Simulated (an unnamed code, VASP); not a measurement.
# Two plane-wave programs on Sn

The input INCAR:

```
SYSTEM = Sn
PREC = Accurate
ENCUT = 520
EDIFF = 1E-6
ISMEAR = -1
SIGMA = 0.1
LREAL = .FALSE.
LASPH = .TRUE.
NELM = 60
ALGO = Normal
ISIF = 2
LWAVE = .FALSE.
LCHARG = .FALSE.
GGA = RP
NBANDS = 36
```

Contents of KPOINTS:

```
Automatic mesh
0
G
  12 12 4
  0 0 0
```

File POSCAR:

```
Sn
1.0
    3.3303309990      0.0000000000      0.0000000000
   -1.6651654995      2.8841512481      0.0000000000
    0.0000000000      0.0000000000     10.9929020500
Sn
4
Direct
    0.0000000000      0.0000000000      1.0000000000
    0.0000000000      0.0000000000      0.5000000000
    0.3333333333      0.6666666667      0.2500000000
    0.6666666667      0.3333333333      0.7500000000
```

Input for the unnamed code:

```yaml
crystal:
  lattice:
    - [3.330330999, 0.0, 0.0]
    - [-1.6651654995, 2.8841512481, 0.0]
    - [0.0, 0.0, 10.99290205]
  atoms:
    - { symbol: Sn, position: [0.0, 0.0, 1.0] }
    - { symbol: Sn, position: [0.0, 0.0, 0.5] }
    - { symbol: Sn, position: [0.3333333333, 0.6666666667, 0.25] }
    - { symbol: Sn, position: [0.6666666667, 0.3333333333, 0.75] }
hamiltonian:
  xc: rpbe
  pseudopotentials:
    kind: paw
    paw:
      Sn: "pseudopotentials/Sn.paw"
basis:
  ecutwfc: 420
  fft_grid_basis: typed
kpoints:
  mp_grid: { grid: [12, 12, 4], shift: [0, 0, 0] }
magnetization:
  spin_polarized: false
scf:
  occupations: { method: fermi_dirac, width: 0.1 }
  lower_state_search: "off"
output:
  stress: true
```

Alike in both runs: task single point; functional RPBE; k mesh 12 × 12 × 4; occupations fermi-dirac, width 0.1 eV; no spin polarisation.

|  | VASP | unnamed code |
| --- | --- | --- |
| version | VASP 6.6.1 | unnamed code |
| potentials or method | VASP PAW PBE potentials, release 64 (Sn_d) | plane waves (420 eV) with PAW, scalar-relativistic |
| plane-wave cutoff (eV) | 520 | 420 |
| valence electrons in the cell | 56 | 56 |

```csv
,VASP,unnamed code,unnamed code less VASP
pressure (GPa),4.5,4.5,+0.01
"traceless stress, the component that is largest in VASP (GPa)",-0.19,-0.19,0.000
```

VASP's potentials were made for PBE, not for RPBE.
